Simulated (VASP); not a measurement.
Write the native input for VASP 6.6.1 that does the following.

| Item | Value |
| --- | --- |
| Task | G0W0 quasiparticle levels |
| Functional | PBE |
| Potentials or basis | VASP PAW PBE potentials, release 64 (Mg_GW, S_GW) |
| Cutoff | 500 eV |
| k mesh | 6 × 6 × 6 |
| Occupations | gaussian, width 0.01 eV |
| Spin | no spin polarisation |
| Dipole correction | no |
| GW scheme | G0W0 |
| GW iterations | 1 |
| Cutoff of the response function | 150 |
| Frequency points | 96 |
| Empty bands | 146 |
| Further INCAR settings | ALGO = EVGW0; EDIFF = 1e-08; NBANDS = 150 |

MgS:

```
Mg S
1.0
     0.00000    2.60152    2.60152
     2.60152    0.00000    2.60152
     2.60152    2.60152    0.00000
Mg S
1 1
Cartesian
  0.0000 0.0000 0.0000
  2.6015 2.6015 2.6015
```

One way to write it, as run:

POSCAR

```
MgS
1.0
    0.0000000000      2.6015179369      2.6015179369
    2.6015179369      0.0000000000      2.6015179369
    2.6015179369      2.6015179369      0.0000000000
Mg S
1 1
Direct
    0.0000000000      0.0000000000      0.0000000000
    0.5000000000      0.5000000000      0.5000000000
```

INCAR.step1

```
PREC = Accurate
ENCUT = 500
EDIFF = 1E-8
ISMEAR = 0
SIGMA = 0.01
LREAL = F
LASPH = T
NELM = 80
ALGO = Normal
LWAVE = T
LCHARG = F
GGA = PE
```

INCAR.step2

```
PREC = Accurate
ENCUT = 500
EDIFF = 1E-8
ISMEAR = 0
SIGMA = 0.01
LREAL = F
LASPH = T
NELM = 1
ALGO = Exact
LWAVE = T
LCHARG = F
GGA = PE
NBANDS = 150
LOPTICS = T
ISTART = 1
```

INCAR.step3

```
PREC = Accurate
ENCUT = 500
EDIFF = 1E-8
ISMEAR = 0
SIGMA = 0.01
LREAL = F
LASPH = T
ALGO = EVGW0
LWAVE = F
LCHARG = F
GGA = PE
NELMGW = 1
NBANDS = 150
ENCUTGW = 150.0
NOMEGA = 96
PRECFOCK = Fast
ISTART = 1
NBANDSGW = 12
OMEGAMAX = 20
```

KPOINTS

```
Automatic mesh
0
Gamma
  6 6 6
```

Potentials or basis: VASP PAW PBE potentials, release 64 (Mg_GW, S_GW).

Launch:

```sh
$ cat potpaw_PBE.64/Mg_GW/POTCAR potpaw_PBE.64/S_GW/POTCAR > POTCAR
$ cp INCAR.step1 INCAR
$ mpirun -np 1 vasp_std > vasp.out
$ cp INCAR.step2 INCAR
$ mpirun -np 1 vasp_std > vasp.out
$ cp INCAR.step3 INCAR
$ mpirun -np 1 vasp_std > vasp.out
```

Results of the run:

* Quasiparticle gap: 4.32 eV
* Least direct quasiparticle gap: 5.21 eV
* Band gap of the starting levels on the mesh: 2.77 eV
* Least direct gap of the starting levels on the mesh: 3.71 eV

Caveat: bands, screening cutoff and mesh are small and nothing is extrapolated, so the quasiparticle values aren't converged.

It took 7.2 min on 1 thread of Intel(R) Xeon(R) Platinum 8375C CPU @ 2.90GHz (Ice Lake) (shared host), peak memory 0.81 GiB.
